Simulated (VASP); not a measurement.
# NiTeCS in VASP: single point with PBE+D3(BJ)

Aim: the single point of NiTeCS with PBE+D3(BJ).

Program: VASP 6.6.1. These are calculated values, not measurements. Logs are shortened: lines on timing, memory, paths and dates and some standing lists are left out, and cuts for length are marked.

### Step 1. The cell of the first run

The cell holds a slab with vacuum, 4 atoms: a = 3.464 Å, b = 3.464 Å, c = 18.171 Å, α = 90.00°, β = 90.00°, γ = 120.00°.

### Step 2. Single point, PBE+D3(BJ), collinear spin

Contents of INCAR:

```
PREC = Accurate
ENCUT = 520
EDIFF = 1E-6
ISMEAR = 0
SIGMA = 0.1
LREAL = F
LASPH = T
NELM = 150
ALGO = Normal
ISIF = 2
LWAVE = F
LCHARG = F
ISPIN = 2
MAGMOM = 0 0 0 2
LORBIT = 11
LMAXMIX = 4
LDIPOL = T
IDIPOL = 3
DIPOL = 0.5 0.5 0.326
GGA = PE
IVDW = 12
NBANDS = 25
```

Contents of KPOINTS:

```
Automatic mesh
0
Gamma
  9 9 1
```

Contents of POSCAR:

```
NiTeCS
1.0
    3.4642021549      0.0000000000      0.0000000000
   -1.7321010775      3.0000870700      0.0000000000
    0.0000000000      0.0000000000     18.1709593839
Ni S Te C
1 1 1 1
Direct
    0.0000000000      0.0000000000      0.3069561005
    0.3333333333      0.6666666667      0.3671220238
    0.6666666667      0.3333333333      0.2201314700
    0.8333333333      1.0000000000      0.4109439553
```

Potentials or basis: VASP PAW PBE potentials, release 64 (Ni, S, Te, C).

Command:

```
$ cat potpaw_PBE.64/Ni/POTCAR potpaw_PBE.64/S/POTCAR potpaw_PBE.64/Te/POTCAR potpaw_PBE.64/C/POTCAR > POTCAR
$ mpirun -np 1 vasp_std > vasp.out
```

OUTCAR:

```text
PREC = Accurate
   ENCUT = 520
   EDIFF = 1E-6
   ISMEAR = 0
   LREAL = F
   LASPH = T
   NELM = 150
   ISIF = 2
   ISPIN = 2
   LORBIT = 11
   GGA = PE
   IVDW = 12
 IVDW          = 12

 ion  position               nearest neighbor table
   1  0.000  0.000  0.307-   4 1.98   2 2.28   2 2.28   2 2.28   3 2.55   3 2.55   3 2.55
   2  0.333  0.667  0.367-   4 1.72   4 2.23   1 2.28   1 2.28   1 2.28
   3  0.667  0.333  0.220-   1 2.55   1 2.55   1 2.55
   4  0.833  0.000  0.411-   2 1.72   1 1.98   2 2.23

  LATTYP: Found a hexagonal cell.
 ALAT       =     3.4642021549
 C/A-ratio  =     5.2453519083

  Lattice vectors:

 A1 = (   3.4642021549,   0.0000000000,   0.0000000000)
 A2 = (  -1.7321010775,   3.0000870700,   0.0000000000)
 A3 = (   0.0000000000,   0.0000000000,  18.1709593839)

Analysis of symmetry for initial positions (statically):
=====================================================================
 Subroutine PRICEL returns:
 Original cell was already a primitive cell.

 Routine SETGRP: Setting up the symmetry group for a
 hexagonal supercell.

 Subroutine GETGRP returns: Found  1 space group operations
 (whereof  1 operations were pure point group operations)
 out of a pool of 24 trial point group operations.

The static configuration has the point symmetry C_1 .

Analysis of symmetry for dynamics (positions and initial velocities):
=====================================================================
 Subroutine PRICEL returns:
 Original cell was already a primitive cell.

 Routine SETGRP: Setting up the symmetry group for a
 hexagonal supercell.

 Subroutine GETGRP returns: Found  1 space group operations
 (whereof  1 operations were pure point group operations)
 out of a pool of 24 trial point group operations.

The dynamic configuration has the point symmetry C_1 .

Analysis of structural, dynamic, and magnetic symmetry:
=====================================================================
 Subroutine PRICEL returns:
 Original cell was already a primitive cell.

 Routine SETGRP: Setting up the symmetry group for a
 hexagonal supercell.

 Subroutine GETGRP returns: Found  1 space group operations
 (whereof  1 operations were pure point group operations)
 out of a pool of 24 trial point group operations.

The overall configuration has the point symmetry C_1 .

 Subroutine INISYM returns: Found  1 space group operations
 (whereof  1 operations are pure point group operations),
 and found     1 'primitive' translations

[... 136 lines left out ...]

 dipolmoment           0.000000      0.000000     -0.000004 electrons x Angstroem

 number of electron      26.0000008 magnetization      -0.0001089

 number of electron      26.0000008 magnetization       0.0000281

 dipolmoment           0.000000      0.000000      0.094922 electrons x Angstroem

 Free energy of the ion-electron system (eV)
  ---------------------------------------------------
  ext. energy  EPLUGINS =         0.00000000
  ---------------------------------------------------
  free energy    TOTEN  =       -18.05188456 eV

  energy without entropy =      -18.04234147  energy(sigma->0) =      -18.04711302

 E-fermi :  -0.9192     XC(G=0):  -4.2797

 val. band max:       -0.9383012400   @ k =  -0.4444  -0.2222   0.0000
 cond. band min:      -0.8899472505   @ k =  -0.2222   0.4444   0.0000
 fundamental gap:      0.0483539895
 Fermi energy:        -0.9191729750

 spin component 1

 k-point     1 :       0.0000    0.0000    0.0000
  band No.  band energies     occupation
      1     -18.0902      1.00000
      2     -14.1118      1.00000
      3      -9.5262      1.00000
      4      -7.1544      1.00000
      5      -5.6760      1.00000
      6      -4.9014      1.00000
[... 661 lines left out ...]
     24       8.3317      0.00000
     25       9.1587      0.00000

 [... further k-points ...]

 spin component 2

 k-point     1 :       0.0000    0.0000    0.0000
  band No.  band energies     occupation
      1     -18.0902      1.00000
      2     -14.1118      1.00000
      3      -9.5262      1.00000
      4      -7.1544      1.00000
      5      -5.6760      1.00000
      6      -4.9014      1.00000
[... 661 lines left out ...]
     24       8.3292      0.00000
     25       9.1559      0.00000

 [... further k-points ...]

------------------------ aborting loop because EDIFF is reached ----------------------------------------

 vacuum level on the upper side and lower side of the slab       (xc-potential included)         0.801        -0.805

 Edisp (eV)   -1.09853

 E8    (eV) :    -0.4721

  FORCE on cell =-STRESS in cart. coord.  units (eV):
  Direction    XX          YY          ZZ          XY          YZ          ZX
  --------------------------------------------------------------------------------------
  -------------------------------------------------------------------------------------
  Total       2.03959     1.80179     3.24156    -1.12455    -0.71941    -1.40317
  in kB      17.30365    15.28619    27.50109    -9.54058    -6.10342   -11.90440
  external pressure =       20.03 kB  Pullay stress =        0.00 kB

 VOLUME and BASIS-vectors are now :
 -----------------------------------------------------------------------------
  energy-cutoff  :      520.00
  volume of cell :      188.85
      direct lattice vectors                 reciprocal lattice vectors
     3.464202155  0.000000000  0.000000000     0.288666757  0.166661830  0.000000000
    -1.732101078  3.000087070  0.000000000     0.000000000  0.333323659  0.000000000
     0.000000000  0.000000000 18.170959384     0.000000000  0.000000000  0.055032867

 POSITION                                       TOTAL-FORCE (eV/Angst)
 -----------------------------------------------------------------------------------
      0.00000      0.00000      5.57769         0.971201      0.036082     -0.632935
     -0.00000      2.00006      6.67096         0.285871      1.342161      1.592835
      1.73210      1.00003      4.00000        -0.190420     -0.120549     -0.963826
      2.88684      0.00000      7.46725        -1.066652     -1.257694      0.003926
 -----------------------------------------------------------------------------------
    total drift:                                0.000122      0.000015      0.000275

  FREE ENERGIE OF THE ION-ELECTRON SYSTEM (eV)
  ---------------------------------------------------
  free  energy   TOTEN  =       -19.1504127056 eV

  energy  without entropy=      -19.1408696095  energy(sigma->0) =      -19.14564116

 vacuum level on the upper side and lower side of the slab         5.228         3.572

 total charge

# of ion       s       p       d       tot
------------------------------------------
    1        0.479   0.615   8.484   9.578
    2        1.370   2.244   0.000   3.614
    3        1.408   1.897   0.062   3.366
    4        0.994   1.236   0.000   2.229
--------------------------------------------------
tot          4.250   5.991   8.546  18.787

 magnetization (x)

# of ion       s       p       d       tot
------------------------------------------
    1        0.000   0.000  -0.000  -0.000
    2        0.000   0.000   0.000   0.000
    3        0.000   0.000   0.000   0.000
    4       -0.000   0.000   0.000   0.000
--------------------------------------------------
tot          0.000   0.000  -0.000   0.000
```

OSZICAR:

```text
N       E                     dE             d eps       ncg     rms          rms(c)
DAV:   1     0.175205562072E+03    0.17521E+03   -0.96494E+03  4100   0.836E+02
DAV:   2     0.110342554317E+01   -0.17410E+03   -0.16254E+03  5069   0.197E+02
DAV:   3    -0.195512721942E+02   -0.20655E+02   -0.20248E+02  5460   0.724E+01
[... 20 lines left out ...]
DAV:  24    -0.180518733720E+02   -0.33871E-04   -0.54683E-06  4364   0.135E-02    0.876E-03
DAV:  25    -0.180518783024E+02   -0.49304E-05   -0.98287E-07  4137   0.632E-03    0.670E-03
DAV:  26    -0.180518826397E+02   -0.43373E-05   -0.22003E-06  3977   0.120E-02    0.166E-03
DAV:  27    -0.180518838652E+02   -0.12255E-05   -0.41083E-07  4140   0.499E-03    0.178E-03
DAV:  28    -0.180518845639E+02   -0.69869E-06   -0.10013E-07  3572   0.317E-03
   1 F= -.19150413E+02 E0= -.19145641E+02  d E =-.954310E-02  mag=    -0.0000
```

Wall time 10 min (1 thread of Intel Xeon Platinum 8488C (Sapphire Rapids), shared host); peak memory 0.63 GiB.

Results:

| Property | Result |
| --- | --- |
| Free energy | -19.1504 eV |
| Largest force | 2.102 eV/Å |
| Band gap on the k mesh | zero (filled and empty bands overlap) |
| Net moment | 0.00 μB per cell |
| Valence electrons inside the program's atomic spheres | Ni 9.58; S 3.61; Te 3.37; C 2.23 |
| Dispersion energy per atom | -0.275 eV |

Forces on the atoms (eV/Å):
```
Ni   0.971  0.036 -0.633
S    0.286  1.342  1.593
Te  -0.190 -0.121 -0.964
C   -1.067 -1.258  0.004
```

Levels at points of the mesh, in eV from the Fermi level:
Spin up:
| k point | band 11 | band 12 | band 13 | band 14 | band 15 | band 16 |
| --- | --- | --- | --- | --- | --- | --- |
| (0.00, 0.00, 0.00) | -1.20 | -0.62 | 0.17 | 1.45 | 2.15 | 2.37 |
Spin down:
```csv
k point,band 10,band 11,band 12,band 13,band 14,band 15,band 16,band 17
"(0.00, 0.00, 0.00)",-2.31,-1.20,-0.62,0.17,1.45,2.15,2.37,3.91
```

Caveat: the moments typed at the start vanished in this run; spin-orbit coupling is left out, which moves the levels of the heavy elements. With open d or f shells a metallic result of PBE can be an artefact of self-interaction; +U or a hybrid may open a gap.

The gap in the log of VASP goes by the Fermi energy; the results here count the filled bands.